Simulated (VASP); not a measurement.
Ti: elastic constants with PBEsol

Ti:

```xyz
2
Lattice="2.7202 0.0000 0.0000 -1.3601 2.3558 0.0000 0.0000 0.0000 4.3421" Properties=species:S:1:pos:R:3 pbc="T T T"
Ti    0.0000    1.5705    1.0855
Ti    1.3601    0.7853    3.2566
```

```yaml
Program: VASP 6.6.1
Task: elastic constants
Functional: PBEsol
Potentials_or_basis: VASP PAW PBE potentials, release 64 (Ti_sv)
Cutoff: 600 eV
k_mesh: 18 × 18 × 10
Occupations: fermi-dirac, width 0.08 eV
Spin: no spin polarisation
Dipole_correction: no
Ions_in_elastic_constants: relaxed
Further_INCAR_settings: ALGO = Normal; EDIFF = 1e-08; IBRION = 6; POTIM = 0.015; NSW = 1; ISIF = 3
```

```json
{
 "Voigt bulk modulus": "207 GPa",
 "Highest phonon frequency at Γ": "308 cm⁻¹"
}
```

Phonon frequencies in cm⁻¹ (negative: imaginary):
| q point | frequencies |
| --- | --- |
| (0.000, 0.000, 0.000) | 0 0 0 86 86 308 |

Elastic tensor in Voigt notation (GPa, in the Cartesian axes of the cell as first typed):
```
235 209 166   0   0   0
209 235 166   0   0   0
166 166 313   0   0   0
  0   0   0  28   0   0
  0   0   0   0  28   0
  0   0   0   0   0  13
```

Clamped-ion elastic tensor (GPa):
```
301 144 166   0   0   0
144 301 166   0   0   0
166 166 313   0   0   0
  0   0   0  28   0   0
  0   0   0   0  28   0
  0   0   0   0   0  78
```

Wall time 99 min on 1 thread of Oxide Virtual Turin-like Processor (shared host), peak memory 0.83 GiB.

Note on the elastic constants: the cell is under a pressure of 29.2 GPa, the mean of the first three numbers on the first "in kB" line of OUTCAR. By the convention of its IBRION = 6 tables, VASP leaves the pressure out of the nine constants of the upper-left block (C11, C12, …, C33). The slopes of stress against strain, which give the moduli and decide stability, include it. So 29.2 GPa was added to those nine, and the others, such as C44, are unchanged. That makes C11 235 GPa in place of 206, and the Voigt bulk modulus 207 GPa in place of 178.

Caveat: the cell is under stress, which shifts elastic constants; the PAW data sets were made with another functional, which shifts forces and pressure a little.
